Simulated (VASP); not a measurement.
Here is a VASP 6.6.1 calculation.

The input INCAR:

```
PREC = Accurate
ENCUT = 520
EDIFF = 1E-7
ISMEAR = 0
SIGMA = 0.01
LREAL = Auto
LASPH = T
NELM = 100
ALGO = Normal
ISIF = 2
LWAVE = F
LCHARG = F
GGA = PE
NBANDS = 182
```

File KPOINTS:

```
regular mesh
0
Gamma
  2 2 1
```

File POSCAR:

```
Zr12H6C2O25
1.0
    6.8170930000      0.0000000000      0.0000000000
    3.2622270000      6.6155560000      0.0000000000
    0.0000000000      0.0000000000     23.5933890000
O Zr C H
25 12 2 6
Direct
    0.8336890000      0.9011230000      0.0258360000
    0.1954860000      0.0157290000      0.0422150000
    0.7592520000      0.5340030000      0.0488710000
    0.4380170000      0.1831090000      0.0728990000
    0.1628910000      0.5611700000      0.0841270000
    0.8416560000      0.2102760000      0.1081540000
    0.4054220000      0.7285500000      0.1148100000
    0.7672190000      0.8431560000      0.1311900000
    0.1328061957      0.2773981810      0.1601739207
    0.4939980170      0.3905230276      0.1724701837
    0.0589162232      0.9084482150      0.1857908747
    0.7379274576      0.5556637005      0.2082977469
    0.4606709272      0.9350731165      0.2190751749
    0.1430513546      0.5814779924      0.2428934027
    0.6981954724      0.1097940444      0.2480100724
    0.0719220715      0.2103434194      0.2654970949
    0.4420275486      0.6301466578      0.2947836086
    0.7961389310      0.7653786919      0.3106639278
    0.3574144971      0.2848326537      0.3197540672
    0.0356051455      0.9245591287      0.3490928332
    0.7587165146      0.3039532250      0.3573256471
    0.4343529623      0.9444215564      0.3719141638
   -0.0037813962      0.4750935174      0.3803155937
    0.3734051706      0.6012044480      0.4060296179
    0.7142848910      0.0271630372      0.4351426303
    0.5575010000      0.8751870000      0.0636700000
    0.0838220000      0.3201840000      0.0755430000
    0.5170860000      0.4240950000      0.0814820000
    0.0434070000      0.8690920000      0.0933560000
    0.8552526206      0.2493173385      0.1974077594
    0.3834752174      0.6954899889      0.2090188655
    0.8157847653      0.8006409963      0.2165779385
    0.3463897790      0.2434096668      0.2286233034
    0.1491640882      0.6174756987      0.3343025923
    0.6748780324      0.0645714700      0.3518444333
    0.1169478283      0.1697393555      0.3489476334
    0.6390320319      0.6195897561      0.3586829728
    0.8417302006      0.0567379420      0.4773690847
    0.7117989455      0.1370445643      0.5318831150
    0.9868095100     -0.0881981380      0.4863100838
    0.9036205232      0.1653527464      0.4627309020
    0.5695255590      0.2824208417      0.5239146830
    0.6530887310      0.0303500349      0.5481714202
    0.8140835320      0.1590437074      0.5645857221
    1.2927614512     -0.2783453851      0.4287108707
```

Potentials or basis: VASP PAW PBE potentials, release 64 (O, Zr_sv, C, H).

Launch:

```sh
$ cat potpaw_PBE.64/O/POTCAR potpaw_PBE.64/Zr_sv/POTCAR potpaw_PBE.64/C/POTCAR potpaw_PBE.64/H/POTCAR > POTCAR
$ mpirun -np 1 vasp_std > vasp.out
```

Question: Predict the band gap on the k mesh.

Answer: 2.65 eV.

Question: What does it give for the largest force?

Answer: 3.208 eV/Å.

Forces on the atoms (eV/Å):
```
O   -1.057 -0.349  1.417
O    0.854  0.330  0.509
O   -1.291 -0.110 -0.122
O    0.413  1.342 -0.543
O    0.860 -0.901 -0.892
O   -0.209  0.209  0.165
O   -0.049 -0.429  0.084
O   -0.630  0.172  0.455
O    0.002 -0.002  0.010
O   -0.003 -0.001 -0.011
O   -0.003  0.009  0.002
O    0.007  0.003 -0.001
O    0.004  0.004 -0.002
O    0.002 -0.004 -0.007
O    0.001 -0.004  0.016
O   -0.006  0.002 -0.026
O   -0.016 -0.003 -0.022
O    0.003  0.000 -0.007
O    0.004  0.007  0.004
O   -0.002  0.011  0.010
O    0.000  0.000 -0.002
O    0.000 -0.003  0.006
O   -0.008 -0.006  0.022
O    0.022 -0.077 -0.062
O   -0.084 -0.022 -0.091
Zr   2.640 -0.473 -0.692
Zr  -1.346 -0.739  0.393
Zr   1.125 -0.325  1.702
Zr  -1.324  1.269 -2.632
Zr  -0.005 -0.013  0.019
Zr  -0.020  0.002 -0.002
Zr   0.014 -0.009  0.022
Zr   0.008  0.013  0.003
Zr   0.006 -0.009  0.008
Zr  -0.024 -0.004 -0.010
Zr   0.006 -0.003  0.040
Zr   0.022  0.001  0.048
C    0.085  0.022  0.109
C    0.000 -0.008 -0.012
H    0.003 -0.005  0.000
H    0.014  0.009 -0.001
H   -0.006  0.011 -0.002
H   -0.013 -0.010  0.003
H    0.021  0.006  0.020
H   -0.023  0.088  0.076
```

Caveat: the k points lie up to 0.51 Å⁻¹ apart; there is no dipole correction, which matters where the two faces differ.

The PBE single point behind this (45 atoms in its input) took 41 min on one MPI rank of Intel Xeon Platinum 8275CL (Skylake/Cascade Lake). The host was shared, so the time is rough.
